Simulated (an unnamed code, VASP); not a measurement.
One calculation of Mo3Se4, two programs

```
CELL_PARAMETERS angstrom
4.77250 2.75540 3.73667
-4.77250 2.75540 3.73667
0.00000 -5.51081 3.73667
ATOMIC_POSITIONS crystal
Mo 0.22321 0.41394 0.54598
Mo 0.54598 0.22321 0.41394
Mo 0.41394 0.54598 0.22321
Mo 0.77679 0.58606 0.45402
Mo 0.45402 0.77679 0.58606
Mo 0.58606 0.45402 0.77679
Se 0.37958 0.12713 0.74749
Se 0.74749 0.37958 0.12713
Se 0.12713 0.74749 0.37958
Se 0.62042 0.87287 0.25251
Se 0.25251 0.62042 0.87287
Se 0.87287 0.25251 0.62042
Se 0.21375 0.21375 0.21375
Se 0.78625 0.78625 0.78625
```

Alike in both runs: task electric field gradients; functional r2SCAN; k mesh 5 × 5 × 5; occupations fermi-dirac, width 0.05 eV; no spin polarisation.

```csv
,VASP,unnamed code
version,VASP 6.6.1,unnamed code
potentials or method,"VASP PAW PBE potentials, release 64 (Mo_sv, Se)","plane-wave PAW, scalar-relativistic"
plane-wave cutoff (eV),520,500
valence electrons in the cell,132,212
```

VASP gave:

| Item | Value |
| --- | --- |
| pressure (GPa) | 0.8 |
| traceless stress, the component that is largest in VASP (GPa) | 0.11 |
| rms of the force components (eV/Å) | 0.128 |
| size of Vzz on the site where it differs most (V/Å²) | 37.0 |

Question: Estimate the unnamed code's values.

Answer: Pressure (GPa): 0.5; traceless stress, the component that is largest in VASP (GPa): 0.12; rms of the force components (eV/Å): 0.151; size of Vzz on the site where it differs most (V/Å²): 34.4.

VASP's potentials were made for PBE, not for r2SCAN. Atom by atom the forces differ by 0.025 eV/Å (rms over components). VASP's potentials hold 132 valence electrons a cell and the unnamed code's 212, so a difference there can come from the potentials and not from the codes.

Time and hardware:

|  | VASP | unnamed code |
| --- | --- | --- |
| wall time | not given | 122 s |
| run on | 1 MPI rank | 1 thread |
| processor | AMD EPYC 7R13 (Zen 3) | Intel Xeon Platinum 8259CL (Skylake/Cascade Lake) |
| GPUs | 1 NVIDIA H100 GPU | none |
| launch command | `mpirun -np 1 vasp_std > vasp.out` | `dft run input.yaml --threads 1 --pin off --max-ram 3072MiB --backend cpu --events-out ev --progress --plain --runs-dir out` |

Each time is that of a single run on a host shared with other jobs, which can slow it. A time includes anything else that the run computed. The unnamed code was a development build. These times show the scale of the cost.
